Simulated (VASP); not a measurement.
# KCl (I4/mmm) in VASP: a series of runs

KCl is run at these levels: PBE; tasks: single point.

Program: VASP 6.6.1. These are calculated values, not measurements. Logs are shortened: lines on timing, memory, paths and dates and some standing lists are left out, and cuts for length are marked.

**1. The cell of the first run**

The structure is tetragonal, space group I4/mmm (No. 139). Conventional cell: a = 4.406 Å, b = 4.406 Å, c = 6.677 Å, α = 90.00°, β = 90.00°, γ = 90.00°. K (site symmetry 4/mmm) has 6 Cl at 3.12 to 3.34 Å within 4.1 Å. Within 4.1 Å of Cl (site symmetry 4/mmm) lie 6 K at 3.12 to 3.34 Å.

**2. Single point, PBE**

INCAR

```
PREC = Accurate
ENCUT = 520
EDIFF = 1E-6
ISMEAR = 0
SIGMA = 0.05
LREAL = F
LASPH = T
NELM = 100
ALGO = Normal
ISIF = 2
LWAVE = F
LCHARG = F
GGA = PE
NBANDS = 24
```

KPOINTS

```
regular mesh
0
Gamma
  6 6 6
```

POSCAR

```
KCl
1.0
    0.0000000000     -3.1153024831     -3.3387468480
   -3.1153024831      0.0000000000     -3.3387468480
    3.1153024831      3.1153024831     -6.6774936960
K Cl
2 2
Direct
    0.0000000000      0.0000000000      0.0000000000
    0.5000000000      0.5000000000      0.5000000000
    0.7500000000      0.7500000000      0.7500000000
    0.2500000000      0.2500000000      0.2500000000
```

Potentials or basis: VASP PAW PBE potentials, release 64 (K_sv, Cl).

Run with:

```sh
$ cat potpaw_PBE.64/K_sv/POTCAR potpaw_PBE.64/Cl/POTCAR > POTCAR
$ mpirun -np 1 vasp_std > vasp.out
```

OUTCAR:

```text
PREC = Accurate
   ENCUT = 520
   EDIFF = 1E-6
   ISMEAR = 0
   LREAL = F
   LASPH = T
   NELM = 100
   ISIF = 2
   GGA = PE

 ion  position               nearest neighbor table
   1  0.000  0.000  0.000-   3 3.12   3 3.12   4 3.12   4 3.12
   2  0.500  0.500  0.500-   4 3.12   4 3.12   3 3.12   3 3.12
   3  0.750  0.750  0.750-   2 3.12   2 3.12   1 3.12   1 3.12
   4  0.250  0.250  0.250-   1 3.12   1 3.12   2 3.12   2 3.12

  LATTYP: Found a base centered monoclinic cell.
 ALAT       =     7.9999463237
 B/A-ratio  =     0.5507165729
 C/A-ratio  =     1.0000000000
 COS(beta)  =    -0.3934225127

  Lattice vectors:

 A1 = (   0.0000000000,   3.1153024831,   3.3387468480)
 A2 = (   3.1153024831,   0.0000000000,   3.3387468480)
 A3 = (   3.1153024831,   3.1153024831,  -6.6774936960)

Analysis of symmetry for initial positions (statically):
=====================================================================
 Subroutine PRICEL returns following result:

  LATTYP: Found a body centered tetragonal cell.
 ALAT       =     4.4057030225
 C/A-ratio  =     1.5156477098

  Lattice vectors:

 A1 = (  -3.1153024831,   0.0000000000,  -3.3387468480)
 A2 = (   3.1153024831,   0.0000000000,  -3.3387468480)
 A3 = (   0.0000000000,  -3.1153024831,   3.3387468480)

   2 primitive cells build up your supercell.

 Routine SETGRP: Setting up the symmetry group for a
 base centered monoclinic supercell.

 Subroutine GETGRP returns: Found  4 space group operations
 (whereof  4 operations were pure point group operations)
 out of a pool of  4 trial point group operations.

The static configuration has the point symmetry C_2h.

Analysis of symmetry for dynamics (positions and initial velocities):
=====================================================================
 Subroutine PRICEL returns following result:

  LATTYP: Found a body centered tetragonal cell.
 ALAT       =     4.4057030225
 C/A-ratio  =     1.5156477098

  Lattice vectors:

 A1 = (  -3.1153024831,   0.0000000000,  -3.3387468480)
 A2 = (   3.1153024831,   0.0000000000,  -3.3387468480)
 A3 = (   0.0000000000,  -3.1153024831,   3.3387468480)

   2 primitive cells build up your supercell.

 Routine SETGRP: Setting up the symmetry group for a
 base centered monoclinic supercell.

 Subroutine GETGRP returns: Found  4 space group operations
 (whereof  4 operations were pure point group operations)
 out of a pool of  4 trial point group operations.

The dynamic configuration has the point symmetry C_2h.

 Subroutine INISYM returns: Found  4 space group operations
 (whereof  4 operations are pure point group operations),
 and found     2 'primitive' translations

----------------------------------------------------------------------------------------

                                     Primitive cell

  volume of cell :      64.8058

  direct lattice vectors                    reciprocal lattice vectors
    -3.115302483  0.000000000 -3.338746848    -0.160498058 -0.160498058 -0.149756787
     3.115302483  0.000000000 -3.338746848     0.160498058 -0.160498058 -0.149756787
     0.000000000 -3.115302483  3.338746848     0.000000000 -0.320996117  0.000000000

  length of vectors
     4.566436256  4.566436256  4.566436256     0.271930779  0.271930779  0.320996117

  position of ions in fractional coordinates (direct lattice)
     0.000000000  0.000000000  0.000000000
     0.500000000  0.500000000  0.000000000

  ion indices of the primitive-cell ions
   primitive index   ion index
                 1           1
                 2           3

----------------------------------------------------------------------------------------

 KPOINTS: regular mesh

Automatic generation of k-mesh.
 Grid dimensions read from file:
 generate k-points for:    6    6    6

 Generating k-lattice:

  Cartesian coordinates                     Fractional coordinates (reciprocal lattice)
     0.013374838 -0.040124515 -0.012479732     0.166666667  0.000000000 -0.000000000
    -0.040124515  0.013374838 -0.012479732     0.000000000  0.166666667 -0.000000000
     0.013374838  0.013374838 -0.012479732     0.000000000  0.000000000  0.166666667

  Length of vectors
     0.044097695  0.044097695  0.022660898

  Shift w.r.t. Gamma in fractional coordinates (k-lattice)
     0.000000000  0.000000000  0.000000000

 Subroutine IBZKPT returns following result:
 ===========================================

 Found     68 irreducible k-points:

 Following reciprocal coordinates:
            Coordinates               Weight
  0.000000  0.000000  0.000000      1.000000
  0.166667  0.000000 -0.000000      4.000000
  0.333333  0.000000  0.000000      4.000000
  0.500000  0.000000  0.000000      2.000000
  0.166667  0.166667  0.000000      2.000000
  0.333333  0.166667  0.000000      4.000000
[... 16 lines left out ...]
 -0.333333  0.166667  0.166667      4.000000
 -0.166667  0.166667  0.166667      4.000000
 [... further k-points ...]
   k-points           NKPTS =     68   k-points in BZ     NKDIM =     68   number of bands    NBANDS=     24
   number of dos      NEDOS =    301   number of ions     NIONS =      4
   total plane-waves  NPLWV =  77760
   dimension x,y,z NGX =    36 NGY =   36 NGZ =   60
   dimension x,y,z NGXF=    72 NGYF=   72 NGZF=  120
   ions per type =               2   2
   NGX,Y,Z   is equivalent  to a cutoff of  13.11, 13.11, 12.47 a.u.
   NGXF,Y,Z  is equivalent  to a cutoff of  26.21, 26.21, 24.94 a.u.
 SYSTEM =  unknown system
   PREC   = accura    normal or accurate (medium, high low for compatibility)
   ISTART =      0    job   : 0-new  1-cont  2-samecut
   ICHARG =      2    charge: 1-file 2-atom 10-const
   ISPIN  =      1    spin polarized calculation?
   LNONCOLLINEAR =      F non collinear calculations
   LSORBIT =      F    spin-orbit coupling
   LASPH  =      T    aspherical Exc in radial PAW
   ENCUT  =  520.0 eV  38.22 Ry    6.18 a.u.   8.49  8.49 14.87*2*pi/ulx,y,z
   NELM   =    100;   NELMIN=  2; NELMDL= -5     # of ELM steps
   EDIFF  = 0.1E-05   stopping-criterion for ELM
   LREAL  =      F    real-space projection
   EDIFFG = 0.1E-04   stopping-criterion for IOM
   NSW    =      0    number of steps for IOM
   IBRION =     -1    ionic relax: 0-MD 1-quasi-New 2-CG
   NFREE  =      0    steps in history (QN), initial steepest desc. (CG)
   ISIF   =      2    stress and relaxation
   ISYM   =      2    0-nonsym 1-usesym 2-fastsym
   POTIM  = 0.5000    time-step for ionic-motion
   TEBEG  =    0.0;   TEEND  =   0.0 temperature during run
   PSTRESS=    0.0 pullay stress
   NELECT =      32.0000    total number of electrons
   NUPDOWN=      -1.0000    fix difference up-down
   EMIN   =  10.00;   EMAX   =-10.00  energy-range for DOS
   EFERMI =   0.00;   METHOD = LEGACY
   ISMEAR =     0;   SIGMA  =   0.05  broadening in eV -4-tet -1-fermi 0-gaus
   EFERMI_NEDOS =   21; number of points for ismear=-14 and -15
   IALGO  =     38    algorithm
   IMIX   =      4    mixing-type and parameters
     AMIX     =   0.40;   BMIX     =  1.00
     AMIX_MAG =   1.60;   BMIX_MAG =  1.00
  volume/ion in A,a.u.               =      32.40       218.67
  Fermi-wavevector in a.u.,A,eV,Ry     =   1.027015  1.940777 14.350883  1.054760
  Thomas-Fermi vector in A             =   2.160938
   LORBIT       =      0    0 simple, 1 ext, 2 COOP (PROOUT), +10 PAW based schemes
   GGA     = PE    functional components
   LHFCALC =     F    Hartree Fock is set to
   AEXX    =    0.0000 exact exchange contribution
   IVDW    =     0    specifies the selected vdW correction
   LEPSILON=     F    determine dielectric tensor
   LRPA    =     F    only Hartree local field effects (RPA)
 non-spin polarized calculation
 Gauss-broadening in eV      SIGMA  =   0.05
  energy-cutoff  :      520.00
  volume of cell :      129.61
 maximum number of plane-waves:      3513
 NGX is ok and might be reduce to    36

 number of electron      32.0000000 magnetization

 Free energy of the ion-electron system (eV)
  ---------------------------------------------------
  ext. energy  EPLUGINS =         0.00000000
  ---------------------------------------------------
  free energy    TOTEN  =       -13.58525919 eV

  energy without entropy =      -13.58525919  energy(sigma->0) =      -13.58525919

 E-fermi :  -1.6766     XC(G=0):  -7.3731

 val. band max:       -1.9834592233   @ k =   0.0000   0.0000   0.0000
 cond. band min:       3.0471859760   @ k =   0.0000   0.0000   0.0000
 fundamental gap:      5.0306451993
 Fermi energy:        -1.6765730566

 k-point     1 :       0.0000    0.0000    0.0000
  band No.  band energies     occupation
      1     -29.2769      2.00000
      2     -29.2680      2.00000
      3     -14.2628      2.00000
      4     -14.0753      2.00000
      5     -12.7658      2.00000
      6     -12.7488      2.00000
[... 16 lines left out ...]
     23       7.0945      0.00000
     24       7.3713      0.00000

 k-point     2 :       0.1667    0.0000   -0.0000
  band No.  band energies     occupation
      1     -29.2747      2.00000
      2     -29.2671      2.00000
      3     -14.2017      2.00000
      4     -14.1280      2.00000
      5     -12.7750      2.00000
      6     -12.7611      2.00000
[... 16 lines left out ...]
     23       7.3513      0.00000
     24       7.8263      0.00000

 k-point     3 :       0.3333    0.0000    0.0000
  band No.  band energies     occupation
      1     -29.2699      2.00000
      2     -29.2657      2.00000
      3     -14.1773      2.00000
      4     -14.1126      2.00000
      5     -12.8260      2.00000
      6     -12.7758      2.00000
[... 16 lines left out ...]
     23       7.8367      0.00000
     24       7.9130      0.00000
[... 514 lines left out ...]
 k-point    23 :      -0.3333    0.1667    0.1667
  band No.  band energies     occupation
      1     -29.2672      2.00000
      2     -29.2653      2.00000
      3     -14.1748      2.00000
      4     -14.0949      2.00000
      5     -12.8079      2.00000
      6     -12.7947      2.00000
[... 16 lines left out ...]
     23       7.9585      0.00000
     24       8.5762      0.00000

 k-point    24 :      -0.1667    0.1667    0.1667
  band No.  band energies     occupation
      1     -29.2710      2.00000
      2     -29.2657      2.00000
      3     -14.1954      2.00000
      4     -14.1028      2.00000
      5     -12.8075      2.00000
      6     -12.7789      2.00000
[... 16 lines left out ...]
     23       7.5955      0.00000
     24       7.8625      0.00000

 [... further k-points ...]

------------------------ aborting loop because EDIFF is reached ----------------------------------------

  FORCE on cell =-STRESS in cart. coord.  units (eV):
  Direction    XX          YY          ZZ          XY          YZ          ZX
  --------------------------------------------------------------------------------------
  -------------------------------------------------------------------------------------
  Total        0.7306259      0.7306259     -0.7967463     -0.0001913      0.0000530      0.0000530
  in kB        9.0315382      9.0315382     -9.8488766     -0.0023645      0.0006552      0.0006554
  external PRESSURE =       2.7380666 kB  Pullay stress =       0.0000000 kB

 VOLUME and BASIS-vectors are now :
 -----------------------------------------------------------------------------
  energy-cutoff  :      520.00
  volume of cell :      129.61
      direct lattice vectors                 reciprocal lattice vectors
     0.000000000 -3.115302483 -3.338746848     0.080249029 -0.240747088 -0.074878393
    -3.115302483  0.000000000 -3.338746848    -0.240747088  0.080249029 -0.074878393
     3.115302483  3.115302483 -6.677493696     0.080249029  0.080249029 -0.074878393

 POSITION                                       TOTAL-FORCE (eV/Angst)
 -----------------------------------------------------------------------------------
      0.00000      0.00000      0.00000         0.000000      0.000000      0.000000
      0.00000      0.00000     -6.67749         0.000000     -0.000000     -0.000000
      0.00000      0.00000    -10.01624        -0.000000      0.000000     -0.000000
      0.00000      0.00000     -3.33875         0.000000      0.000000      0.000000
 -----------------------------------------------------------------------------------
    total drift:                                0.000000     -0.000000     -0.000000

  FREE ENERGIE OF THE ION-ELECTRON SYSTEM (eV)
  ---------------------------------------------------
  free  energy   TOTEN  =       -13.5852591916 eV

  energy  without entropy=      -13.5852591916  energy(sigma->0) =      -13.58525919
```

It took 1.9 min on 1 thread of Intel Xeon Platinum 8488C (Sapphire Rapids), shared host; peak memory 0.36 GiB.

What came out:

```yaml
Free_energy: -13.5853 eV
Pressure: 0.3 GPa
Band_gap_on_the_k_mesh: 5.03 eV
```

Levels at points of the mesh, in eV from the valence-band top:
| k point | band 12 | band 13 | band 14 | band 15 | band 16 | band 17 | band 18 | band 19 | band 20 | band 21 |
| --- | --- | --- | --- | --- | --- | --- | --- | --- | --- | --- |
| (0.00, 0.00, 0.00) | -0.31 | -0.31 | -0.03 | 0.00 | 0.00 | 5.03 | 7.46 | 8.08 | 8.41 | 8.50 |
| (0.50, 0.00, 0.00) | -0.73 | -0.38 | -0.38 | -0.28 | -0.28 | 7.32 | 7.32 | 8.06 | 8.06 | 9.98 |
| (0.50, 0.50, 0.00) | -0.69 | -0.31 | -0.31 | -0.18 | -0.18 | 6.62 | 7.46 | 8.13 | 8.41 | 9.53 |
| (0.00, 0.00, 0.50) | -0.56 | -0.17 | -0.17 | -0.16 | -0.16 | 6.24 | 6.24 | 8.11 | 8.11 | 8.97 |
| (0.50, 0.00, 0.50) | -0.61 | -0.31 | -0.31 | -0.26 | -0.24 | 6.53 | 7.46 | 8.18 | 8.41 | 9.97 |
| (0.50, 0.50, 0.50) | -0.72 | -0.40 | -0.40 | -0.24 | -0.24 | 7.43 | 7.43 | 8.11 | 8.11 | 9.82 |

**3. Single point, PBE**

INCAR is that of step 2.

KPOINTS is that of step 2.

POSCAR

```
KCl
1.0
    0.0000000000     -3.2642653931     -3.0408210282
   -3.2642653931      0.0000000000     -3.0408210282
    3.2642653931      3.2642653931     -6.0816420564
K Cl
2 2
Direct
    0.0000000000      0.0000000000      0.0000000000
    0.5000000000      0.5000000000      0.5000000000
    0.7500000000      0.7500000000      0.7500000000
    0.2500000000      0.2500000000      0.2500000000
```

Potentials or basis: VASP PAW PBE potentials, release 64 (K_sv, Cl).

Run with:

```sh
$ cat potpaw_PBE.64/K_sv/POTCAR potpaw_PBE.64/Cl/POTCAR > POTCAR
$ mpirun -np 1 vasp_std > vasp.out
```

Wall time 1.9 min (1 thread of Intel Xeon Platinum 8488C (Sapphire Rapids), shared host); peak memory 0.37 GiB.

It converged, with:

| Quantity | Value |
| --- | --- |
| Free energy | -13.5753 eV |
| Pressure | 0.3 GPa |
| Band gap on the k mesh | 5.01 eV |

Stress tensor (GPa, compression positive):
```
-0.55  0.00  0.00
 0.00 -0.55  0.00
 0.00  0.00  2.04
```

Levels at points of the mesh, in eV from the valence-band top:
```csv
k point,band 13,band 14,band 15,band 16,band 17,band 18,band 19,band 20
"(0.00, 0.00, 0.00)",-0.33,-0.04,-0.04,0.00,5.01,7.44,8.20,8.20
"(0.50, 0.00, 0.00)",-0.41,-0.41,-0.27,-0.27,7.38,7.38,8.07,8.07
"(0.50, 0.50, 0.00)",-0.33,-0.33,-0.30,-0.30,6.46,7.44,8.23,8.39
"(0.00, 0.00, 0.50)",-0.19,-0.19,-0.18,-0.18,6.22,6.22,8.10,8.10
"(0.50, 0.00, 0.50)",-0.33,-0.33,-0.21,-0.21,6.58,7.44,8.10,8.39
"(0.50, 0.50, 0.50)",-0.39,-0.39,-0.31,-0.31,7.26,7.26,8.04,8.04
```

A k mesh can miss the band edges.
